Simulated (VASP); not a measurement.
# TiCo2 in VASP: notebook

TiCo2 is run at these levels: PBEsol; tasks: single point.

Program: VASP 6.6.1. These are calculated values, not measurements. Logs are shortened: lines on timing, memory, paths and dates and some standing lists are left out, and cuts for length are marked.

## Step 1: The cell of the first run

Symmetry: Fd-3m, No. 227, cubic system. The conventional cell has a = 6.394 Å, b = 6.394 Å, c = 6.394 Å, α = 90.00°, β = 90.00°, γ = 90.00°. Ti (site symmetry -43m) has 12 Co at 2.65 Å and 4 Ti at 2.77 Å within 3.5 Å. Within 3.0 Å of Co (site symmetry -3m) lie 6 Co at 2.26 Å and 6 Ti at 2.65 Å.

## Step 2: Single point, PBEsol

Contents of INCAR:

```
ALGO = All
EDIFF = 1E-6
ENCUT = 550
GGA = PS
GGA_COMPAT = F
ISEARCH = 1
ISIF = 2
ISMEAR = 0
KPAR = 4
LASPH = T
LCHARG = F
LREAL = F
LWAVE = F
NBANDS = 39
NELM = 300
PREC = Accurate
SIGMA = 0.1
```

Contents of KPOINTS:

```
k-points
0
Gamma
  10 10 10
```

Contents of POSCAR:

```
TiCo2
1.0
    0.0000000000      3.1970078975      3.1970078975
    3.1970078975      0.0000000000      3.1970078975
    3.1970078975      3.1970078975      0.0000000000
Ti Co
2 4
Direct
    0.5000000000      0.5000000000      0.5000000000
    0.7500000000      0.7500000000      0.7500000000
    0.1250000000      0.1250000000      0.1250000000
    0.6250000000      0.1250000000      0.1250000000
    0.1250000000      0.1250000000      0.6250000000
    0.1250000000      0.6250000000      0.1250000000
```

Potentials or basis: VASP PAW PBE potentials, release 64 (Ti_sv, Co).

Run with:

```
$ cat potpaw_PBE.64/Ti_sv/POTCAR potpaw_PBE.64/Co/POTCAR > POTCAR
$ mpirun -np 4 vasp_std > vasp.out
```

OUTCAR:

```text
EDIFF = 1E-6
   ENCUT = 550
   GGA = PS
   ISIF = 2
   ISMEAR = 0
   LASPH = T
   LREAL = F
   NELM = 300
   PREC = Accurate

 ion  position               nearest neighbor table
   1  0.500  0.500  0.500-   4 2.65   5 2.65   6 2.65   3 2.65   4 2.65   5 2.65   3 2.65   4 2.65
                             6 2.65   3 2.65   5 2.65   6 2.65   2 2.77   2 2.77   2 2.77   2 2.77
   2  0.750  0.750  0.750-   4 2.65   5 2.65   6 2.65   3 2.65   4 2.65   6 2.65   3 2.65   4 2.65
                             5 2.65   3 2.65   5 2.65   6 2.65   1 2.77   1 2.77   1 2.77   1 2.77
   3  0.125  0.125  0.125-   4 2.26   5 2.26   6 2.26   5 2.26   6 2.26   4 2.26   1 2.65   2 2.65
                             1 2.65   2 2.65   1 2.65   2 2.65
   4  0.625  0.125  0.125-   3 2.26   5 2.26   6 2.26   3 2.26   5 2.26   6 2.26   1 2.65   2 2.65
                             2 2.65   1 2.65   2 2.65   1 2.65
   5  0.125  0.125  0.625-   3 2.26   3 2.26   4 2.26   6 2.26   6 2.26   4 2.26   1 2.65   2 2.65
                             1 2.65   2 2.65   1 2.65   2 2.65
   6  0.125  0.625  0.125-   3 2.26   5 2.26   3 2.26   4 2.26   5 2.26   4 2.26   1 2.65   2 2.65
                             1 2.65   2 2.65   1 2.65   2 2.65

  LATTYP: Found a face centered cubic cell.
 ALAT       =     6.3940157950

  Lattice vectors:

 A1 = (   0.0000000000,   3.1970078975,   3.1970078975)
 A2 = (   3.1970078975,   0.0000000000,   3.1970078975)
 A3 = (   3.1970078975,   3.1970078975,   0.0000000000)

Analysis of symmetry for initial positions (statically):
=====================================================================
 Subroutine PRICEL returns:
 Original cell was already a primitive cell.

 Routine SETGRP: Setting up the symmetry group for a
 face centered cubic supercell.

 Subroutine GETGRP returns: Found 48 space group operations
 (whereof 24 operations were pure point group operations)
 out of a pool of 48 trial point group operations.

The static configuration has the point symmetry T_d .
 The point group associated with its full space group is O_h .

Analysis of symmetry for dynamics (positions and initial velocities):
=====================================================================
 Subroutine PRICEL returns:
 Original cell was already a primitive cell.

 Routine SETGRP: Setting up the symmetry group for a
 face centered cubic supercell.

 Subroutine GETGRP returns: Found 48 space group operations
 (whereof 24 operations were pure point group operations)
 out of a pool of 48 trial point group operations.

The dynamic configuration has the point symmetry T_d .
 The point group associated with its full space group is O_h .

 Subroutine INISYM returns: Found 48 space group operations
 (whereof 24 operations are pure point group operations),
 and found     1 'primitive' translations

----------------------------------------------------------------------------------------

                                     Primitive cell

  volume of cell :      65.3523

  direct lattice vectors                    reciprocal lattice vectors
     0.000000000  3.197007897  3.197007897    -0.156396235  0.156396235  0.156396235
     3.197007897  0.000000000  3.197007897     0.156396235 -0.156396235  0.156396235
     3.197007897  3.197007897  0.000000000     0.156396235  0.156396235 -0.156396235

  length of vectors
     4.521251928  4.521251928  4.521251928     0.270886226  0.270886226  0.270886226

  position of ions in fractional coordinates (direct lattice)
     0.500000000  0.500000000  0.500000000
     0.750000000  0.750000000  0.750000000
     0.125000000  0.125000000  0.125000000
     0.625000000  0.125000000  0.125000000
     0.125000000  0.125000000  0.625000000
     0.125000000  0.625000000  0.125000000

  ion indices of the primitive-cell ions
   primitive index   ion index
                 1           1
                 2           2
                 3           3
                 4           4
                 5           5
                 6           6

----------------------------------------------------------------------------------------

 KPOINTS: k-points

Automatic generation of k-mesh.
 Grid dimensions read from file:
 generate k-points for:   10   10   10

 Generating k-lattice:

  Cartesian coordinates                     Fractional coordinates (reciprocal lattice)
    -0.015639624  0.015639624  0.015639624     0.100000000  0.000000000  0.000000000
     0.015639624 -0.015639624  0.015639624     0.000000000  0.100000000  0.000000000
     0.015639624  0.015639624 -0.015639624     0.000000000  0.000000000  0.100000000

  Length of vectors
     0.027088623  0.027088623  0.027088623

  Shift w.r.t. Gamma in fractional coordinates (k-lattice)
     0.000000000  0.000000000  0.000000000

 Subroutine IBZKPT returns following result:
 ===========================================

 Found     47 irreducible k-points:

 Following reciprocal coordinates:
            Coordinates               Weight
  0.000000  0.000000  0.000000      1.000000
  0.100000  0.000000  0.000000      8.000000
  0.200000  0.000000  0.000000      8.000000
  0.300000  0.000000  0.000000      8.000000
  0.400000  0.000000  0.000000      8.000000
  0.500000  0.000000  0.000000      4.000000
[... 16 lines left out ...]
  0.300000  0.300000  0.000000      6.000000
  0.400000  0.300000  0.000000     24.000000
 [... further k-points ...]
   k-points           NKPTS =     47   k-points in BZ     NKDIM =     47   number of bands    NBANDS=     39
   number of dos      NEDOS =    301   number of ions     NIONS =      6
   total plane-waves  NPLWV =  46656
   dimension x,y,z NGX =    36 NGY =   36 NGZ =   36
   dimension x,y,z NGXF=    72 NGYF=   72 NGZF=   72
   ions per type =               2   4
   NGX,Y,Z   is equivalent  to a cutoff of  13.24, 13.24, 13.24 a.u.
   NGXF,Y,Z  is equivalent  to a cutoff of  26.47, 26.47, 26.47 a.u.
 SYSTEM =  unknown system
   PREC   = accura    normal or accurate (medium, high low for compatibility)
   ISTART =      0    job   : 0-new  1-cont  2-samecut
   ICHARG =      2    charge: 1-file 2-atom 10-const
   ISPIN  =      1    spin polarized calculation?
   LNONCOLLINEAR =      F non collinear calculations
   LSORBIT =      F    spin-orbit coupling
   LASPH  =      T    aspherical Exc in radial PAW
   ENCUT  =  550.0 eV  40.42 Ry    6.36 a.u.   8.65  8.65  8.65*2*pi/ulx,y,z
   NELM   =    300;   NELMIN=  2; NELMDL= -5     # of ELM steps
   EDIFF  = 0.1E-05   stopping-criterion for ELM
   LREAL  =      F    real-space projection
   EDIFFG = 0.1E-04   stopping-criterion for IOM
   NSW    =      0    number of steps for IOM
   IBRION =     -1    ionic relax: 0-MD 1-quasi-New 2-CG
   NFREE  =      0    steps in history (QN), initial steepest desc. (CG)
   ISIF   =      2    stress and relaxation
   ISYM   =      2    0-nonsym 1-usesym 2-fastsym
   POTIM  = 0.5000    time-step for ionic-motion
   TEBEG  =    0.0;   TEEND  =   0.0 temperature during run
   PSTRESS=    0.0 pullay stress
   NELECT =      60.0000    total number of electrons
   NUPDOWN=      -1.0000    fix difference up-down
   EMIN   =  10.00;   EMAX   =-10.00  energy-range for DOS
   EFERMI =   0.00;   METHOD = LEGACY
   ISMEAR =     0;   SIGMA  =   0.10  broadening in eV -4-tet -1-fermi 0-gaus
   EFERMI_NEDOS =   21; number of points for ismear=-14 and -15
   IALGO  =     58    algorithm
   IMIX   =      4    mixing-type and parameters
     AMIX     =   0.40;   BMIX     =  1.00
     AMIX_MAG =   1.60;   BMIX_MAG =  1.00
  volume/ion in A,a.u.               =      10.89        73.50
  Fermi-wavevector in a.u.,A,eV,Ry     =   1.591127  3.006794 34.445672  2.531685
  Thomas-Fermi vector in A             =   2.689715
   LORBIT       =      0    0 simple, 1 ext, 2 COOP (PROOUT), +10 PAW based schemes
   GGA     = PS    functional components
   LHFCALC =     F    Hartree Fock is set to
   AEXX    =    0.0000 exact exchange contribution
   IVDW    =     0    specifies the selected vdW correction
   LEPSILON=     F    determine dielectric tensor
   LRPA    =     F    only Hartree local field effects (RPA)
 non-spin polarized calculation
 Gauss-broadening in eV      SIGMA  =   0.10
  energy-cutoff  :      550.00
  volume of cell :       65.35
 maximum number of plane-waves:      1936
   NGX = 17   NGY = 17   NGZ = 17

 number of electron      60.0000022 magnetization

 Free energy of the ion-electron system (eV)
  ---------------------------------------------------
  ext. energy  EPLUGINS =         0.00000000
  ---------------------------------------------------
  free energy    TOTEN  =       -49.47914195 eV

  energy without entropy =      -49.44146845  energy(sigma->0) =      -49.46030520

 E-fermi :  11.7009     XC(G=0): -13.7478

 val. band max:       11.6887633118   @ k =   0.5000   0.4000   0.0000
 cond. band min:      11.7059500152   @ k =   0.5000   0.3000   0.1000
 fundamental gap:      0.0171867034
 Fermi energy:        11.7009458084

 k-point     1 :       0.0000    0.0000    0.0000
  band No.  band energies     occupation
      1     -45.0087      2.00000
      2     -44.8612      2.00000
      3     -21.4657      2.00000
      4     -21.4657      2.00000
      5     -21.4657      2.00000
      6     -21.1742      2.00000
[... 31 lines left out ...]
     38      13.2636      0.00000
     39      14.6715      0.00000

 k-point     2 :       0.1000    0.0000    0.0000
  band No.  band energies     occupation
      1     -45.0059      2.00000
      2     -44.8639      2.00000
      3     -21.4688      2.00000
      4     -21.4688      2.00000
      5     -21.4647      2.00000
      6     -21.1763      2.00000
[... 913 lines left out ...]
     38      14.1934      0.00000
     39      14.9566      0.00000

 k-point    24 :       0.4000    0.3000    0.0000
  band No.  band energies     occupation
      1     -44.9672      2.00000
      2     -44.9023      2.00000
      3     -21.5208      2.00000
      4     -21.5172      2.00000
      5     -21.3872      2.00000
      6     -21.2594      2.00000
[... 31 lines left out ...]
     38      14.1019      0.00000
     39      14.2705      0.00000

 [... further k-points ...]

------------------------ aborting loop because EDIFF is reached ----------------------------------------

  FORCE on cell =-STRESS in cart. coord.  units (eV):
  Direction    XX          YY          ZZ          XY          YZ          ZX
  --------------------------------------------------------------------------------------
  -------------------------------------------------------------------------------------
  Total        7.6935176      7.6935176      7.6935176      0.0000000     -0.0000000      0.0000000
  in kB      188.6142107    188.6142107    188.6142107      0.0000000     -0.0000000      0.0000000
  external PRESSURE =     188.6142107 kB  Pullay stress =       0.0000000 kB

 VOLUME and BASIS-vectors are now :
 -----------------------------------------------------------------------------
  energy-cutoff  :      550.00
  volume of cell :       65.35
      direct lattice vectors                 reciprocal lattice vectors
     0.000000000  3.197007897  3.197007897    -0.156396235  0.156396235  0.156396235
     3.197007897  0.000000000  3.197007897     0.156396235 -0.156396235  0.156396235
     3.197007897  3.197007897  0.000000000     0.156396235  0.156396235 -0.156396235

 POSITION                                       TOTAL-FORCE (eV/Angst)
 -----------------------------------------------------------------------------------
      3.19701      3.19701      3.19701        -0.000000      0.000000      0.000000
      4.79551      4.79551      4.79551         0.000000     -0.000000      0.000000
      0.79925      0.79925      0.79925        -0.000000     -0.000000     -0.000000
      0.79925      2.39776      2.39776        -0.000000     -0.000000     -0.000000
      2.39776      2.39776      0.79925        -0.000000     -0.000000     -0.000000
      2.39776      0.79925      2.39776        -0.000000     -0.000000     -0.000000
 -----------------------------------------------------------------------------------
    total drift:                                0.000000      0.000000      0.000000

  FREE ENERGIE OF THE ION-ELECTRON SYSTEM (eV)
  ---------------------------------------------------
  free  energy   TOTEN  =       -49.4791419463 eV

  energy  without entropy=      -49.4414692169  energy(sigma->0) =      -49.46030558
```

Run time: 3.2 min. Hardware: 4 MPI ranks of AMD EPYC 7R43 (Zen 3), shared host; peak memory 0.35 GiB.

What came out:

| Quantity | Value |
| --- | --- |
| Free energy | -49.4791 eV |
| Pressure | 18.9 GPa |
| Band gap on the k mesh | zero (bands 30 and 31 overlap by 0.86 eV) |

Caveat: the cell stands under pressure; the PAW data sets were made with another functional, which shifts forces and pressure a little; the run has no spin polarisation. Spin polarisation is off, so any magnetic state and its effect on volume and gap are missing.

## Step 3: Single point, PBEsol (12.01 Å³/atom)

This run uses another cell than the first one, of 12.01 Å³/atom.

Contents of INCAR:

```
SYSTEM = TiCo2
PREC = Accurate ; ENCUT = 550
EDIFF = 1E-6 ; ISMEAR = -1
SIGMA = 0.15 ; LREAL = .False.
LASPH = .True. ; NELM = 300
ALGO = All ; ISIF = 2
LWAVE = .False. ; LCHARG = .False.
GGA = PS ; NBANDS = 39
GGA_COMPAT = .False. ; ISEARCH = 1
KPAR = 4
```

Contents of KPOINTS:

```
Automatic mesh
0
Gamma
  10 10 10
  0 0 0
```

POSCAR, as its differences from that of step 2:

```diff
@@ -2,5 +2,5 @@
 1.0
-    0.0000000000      3.1970078975      3.1970078975
-    3.1970078975      0.0000000000      3.1970078975
-    3.1970078975      3.1970078975      0.0000000000
+    0.0000000000      3.3024336488      3.3024336488
+    3.3024336488      0.0000000000      3.3024336488
+    3.3024336488      3.3024336488      0.0000000000
 Ti Co
```

Potentials or basis: VASP PAW PBE potentials, release 64 (Ti_sv, Co).

Run with:

```
$ cat potpaw_PBE.64/Ti_sv/POTCAR potpaw_PBE.64/Co/POTCAR > POTCAR
$ mpirun -np 4 vasp_std > vasp.out
```

Run time: 87 s. Hardware: 4 MPI ranks of Intel Xeon Platinum 8559C (Emerald Rapids), shared host; peak memory 0.39 GiB.

The run converged. Its results:

```yaml
Free_energy: -50.0027 eV
Pressure: -4.9 GPa
Band_gap_on_the_k_mesh: zero (bands 30 and 31 overlap by 0.81 eV)
```

Levels at points of the mesh, in eV from the Fermi level:
```tsv
k point	band 27	band 28	band 29	band 30	band 31	band 32	band 33	band 34
(0.00, 0.00, 0.00)	-0.62	-0.62	-0.55	-0.55	-0.55	0.82	0.82	0.82
(0.50, 0.00, 0.00)	-0.60	-0.37	-0.37	0.17	0.17	0.59	0.59	0.82
(0.50, 0.50, 0.00)	-0.55	-0.55	-0.51	-0.51	-0.01	-0.01	0.93	0.93
```

Caveat: the cell stands under tension; the PAW data sets were made with another functional, which shifts forces and pressure a little; the run has no spin polarisation.

## Step 4: Single point, PBEsol (uniaxial strain along c: -3.0 %)

Contents of INCAR:

```
  PREC = Accurate
  ENCUT = 550
  EDIFF = 1E-6
  ISMEAR = 0
  SIGMA = 0.1
  LREAL = F
  LASPH = T
  NELM = 300
  ALGO = All
  ISIF = 2
  LWAVE = F
  LCHARG = T
  GGA = PS
  LVHAR = T
  NBANDS = 39
  GGA_COMPAT = F
  ISEARCH = 1
  KPAR = 4
```

Contents of KPOINTS:

```
regular mesh
0
Gamma
  10 10 10
```

Contents of POSCAR:

```
TiCo2
1.0
   -0.0614309690      3.2394597646      3.3008907336
    3.2394597646     -0.0614309690      3.3008907336
    3.1780287956      3.1780287956      0.0000000000
Ti Co
2 4
Direct
    0.4992268692      0.4992268692      0.5007836160
    0.7507731308      0.7507731308      0.7492163840
    0.1250000000      0.1250000000      0.1250000000
    0.6250000000      0.1250000000      0.1250000000
    0.1250000000      0.1250000000      0.6250000000
    0.1250000000      0.6250000000      0.1250000000
```

Run with:

```
$ cat potpaw_PBE.64/Ti_sv/POTCAR potpaw_PBE.64/Co/POTCAR > POTCAR
$ mpirun -np 4 vasp_std > vasp.out
```

Wall time 13 min (4 MPI ranks of Intel Xeon Platinum 8259CL at 2.50GHz (Skylake/Cascade Lake), shared host); peak memory 1.4 GiB.

Results (log left out):

* Free energy: -49.6816 eV
* Pressure: 3.2 GPa
* Largest force: 0.025 eV/Å
* Band gap on the k mesh: zero (bands 30 and 31 overlap by 0.70 eV)

Forces in eV/Å, atoms in the order of the input:
```
Ti   0.000  0.000 -0.025
Ti   0.000  0.000  0.025
Co   0.000  0.000  0.000
Co   0.000  0.000  0.000
Co   0.000  0.000  0.000
Co   0.000  0.000  0.000
```

Stress tensor (GPa, compression positive):
```
4.42 5.45 0.00
5.45 4.42 0.00
0.00 0.00 0.67
```

Levels at points of the mesh, in eV from the Fermi level:
```tsv
k point	band 26	band 27	band 28	band 29	band 30	band 31	band 32	band 33	band 34	band 35
(0.00, 0.00, 0.00)	-0.74	-0.68	-0.64	-0.57	-0.55	-0.46	0.80	0.84	0.93	1.03
(0.50, 0.00, 0.00)	-0.63	-0.57	-0.41	-0.29	0.11	0.14	0.59	0.64	0.91	0.98
(0.50, 0.50, 0.00)	-1.84	-0.64	-0.63	-0.46	-0.40	-0.15	0.06	0.84	0.98	1.61
(0.00, 0.00, 0.50)	-0.72	-0.68	-0.44	-0.42	0.10	0.12	0.51	0.56	0.81	0.93
(0.50, 0.50, 0.50)	-0.72	-0.68	-0.44	-0.42	0.10	0.12	0.51	0.56	0.81	0.93
(0.50, 0.00, 0.50)	-1.86	-0.63	-0.63	-0.57	-0.57	-0.02	-0.02	0.94	0.94	1.66
```

Caveat: the cell differs from its parent crystal (uniaxial strain along c: -3.0 %); the cell stands under pressure; the PAW data sets were made with another functional, which shifts forces and pressure a little; the run has no spin polarisation. Spin polarisation is off, so any magnetic state and its effect on volume and gap are missing.

## Step 5: Summary

```tsv
cell	smearing	gap on the mesh (eV)	pressure (GPa)
a = 4.521 Å, angles 60.0°, 6 atoms, atomic positions A	gaussian 0.1 eV	none	18.9
a = 4.670 Å, angles 60.0°, 6 atoms, atomic positions A	fermi-dirac 0.15 eV	none	-4.9
a = 4.625, b = 4.625, c = 4.494 Å, angles 60.9, 60.9, 60.6°, 6 atoms, atomic positions B	gaussian 0.1 eV	none	3.2
```

Alike in all rows: task single point; level PBEsol; potentials or basis VASP PAW PBE potentials, release 64 (Ti_sv, Co); no spin polarisation; k mesh 10 × 10 × 10; cutoff (eV) 550.

Caveats: the PAW data sets were made with another functional, which shifts forces and pressure a little; the run has no spin polarisation; the cell stands under pressure (at least some runs); the cell stands under tension (at least some runs).

Total energies depend on the potentials used, so only differences within one code and one set of settings carry meaning.
